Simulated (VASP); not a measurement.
## Pt: elastic constants with LDA

The system is Pt.

```
Pt
1.0
     0.00000    1.92713    1.92713
     1.92713    0.00000    1.92713
     1.92713    1.92713    0.00000
Pt
1
Cartesian
  0.0000 0.0000 0.0000
```

```yaml
Program: VASP 6.6.1
Task: elastic constants
Functional: LDA
Potentials_or_basis: VASP PAW LDA potentials, release 64 (Pt)
Cutoff: 600 eV
k_mesh: 20 × 20 × 20
Occupations: fermi-dirac, width 0.15 eV
Spin: no spin polarisation
Dipole_correction: no
Ions_in_elastic_constants: relaxed
Further_INCAR_settings: ALGO = Fast; EDIFF = 1e-08; IBRION = 6; POTIM = 0.015; NSW = 1; ISIF = 3
```

* Elastic constants C11, C12, C44: 453, 323, 120 GPa
* Voigt bulk modulus: 366 GPa

Elastic tensor in Voigt notation (GPa, in the Cartesian axes of the cell as first typed):
```
453 323 323   0   0   0
323 453 323   0   0   0
323 323 453   0   0   0
  0   0   0 120   0   0
  0   0   0   0 120   0
  0   0   0   0   0 120
```

Clamped-ion elastic tensor (GPa):
```
453 323 323   0   0   0
323 453 323   0   0   0
323 323 453   0   0   0
  0   0   0 120   0   0
  0   0   0   0 120   0
  0   0   0   0   0 120
```

Run time: 49 min on 1 thread of Oxide Virtual Turin-like Processor, on a shared host, peak memory 0.7 GiB.

On the elastic constants: the cell is under a pressure of 12.0 GPa, the mean of the first three numbers on OUTCAR's first "in kB" line. VASP's IBRION = 6 tables leave the pressure out of the nine constants of the upper-left block (C11, C12, …, C33). This is a convention, and it matters only for a stressed cell: the moduli and the test of stability need the slopes of stress against strain, which include it. So 12.0 GPa was added to those nine, and the others, such as C44, are unchanged. That makes C11 453 GPa in place of 441, and the Voigt bulk modulus 366 GPa in place of 354.

Caveat: the cell is under stress, which shifts elastic constants.
